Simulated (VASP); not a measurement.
Set up this calculation in VASP 6.6.1, as the native input.

```yaml
Task: single point
Functional: PBE
Potentials_or_basis: VASP PAW PBE potentials, release 64 (Li_sv, Nb_sv, O)
Cutoff: 520 eV
k_mesh: 6 × 6 × 6
Occupations: gaussian, width 0.05 eV
Spin: no spin polarisation
Dipole_correction: no
Further_INCAR_settings: ALGO = Normal; EDIFF = 1e-06; NBANDS = 45
```

The structure of LiNbO3 lies in POSCAR:

```
LiNbO3
1.0
    2.5948427099      1.6946882047      4.6721811297
   -2.5948427099      1.6946882047      4.6721811297
    0.0000000000     -3.3893764093      4.6721811297
Li Nb O
2 2 6
Direct
    0.2816289705      0.2816289705      0.2816289705
    0.7816289705      0.7816289705      0.7816289705
    0.0004207091      0.0004207091      0.0004207091
    0.5004207091      0.5004207091      0.5004207091
    0.1105883052      0.3579662670      0.7210657481
    0.7210657481      0.1105883052      0.3579662670
    0.3579662670      0.7210657481      0.1105883052
    0.2210657481      0.8579662670      0.6105883052
    0.8579662670      0.6105883052      0.2210657481
    0.6105883052      0.2210657481      0.8579662670
```

This cell differs from its parent crystal: strain +0.1312 x Voigt [0, 1, 0, 0, 0, 0].

The input as run:

INCAR

```
SYSTEM = LiNbO3
PREC = Accurate
ENCUT = 520
EDIFF = 1E-6
ISMEAR = 0
SIGMA = 0.05
LREAL = .FALSE.
LASPH = .TRUE.
NELM = 80
ALGO = Normal
ISIF = 2
LWAVE = .FALSE.
LCHARG = .FALSE.
GGA = PE
NBANDS = 45
```

KPOINTS

```
Automatic mesh
0
G
  6 6 6
  0 0 0
```

Potentials or basis: VASP PAW PBE potentials, release 64 (Li_sv, Nb_sv, O).

Launch:

```bash
$ cat potpaw_PBE.64/Li_sv/POTCAR potpaw_PBE.64/Nb_sv/POTCAR potpaw_PBE.64/O/POTCAR > POTCAR
$ mpirun -np 1 vasp_std > vasp.out
```

It gave:

The largest force is 1.632 eV/Å and the band gap on the k mesh is 2.63 eV, indirect (least direct gap 2.68 eV).

Caveat: the cell differs from its parent crystal (strain +0.1312 x Voigt [0, 1, 0, 0, 0, 0]); forces of over 1 eV/Å act on the atoms, so gaps and moduli don't describe the material at rest.

It took 15 min on 1 thread of AMD EPYC 7R43 64-Core Processor (Zen 3) (shared host), peak memory 0.44 GiB.
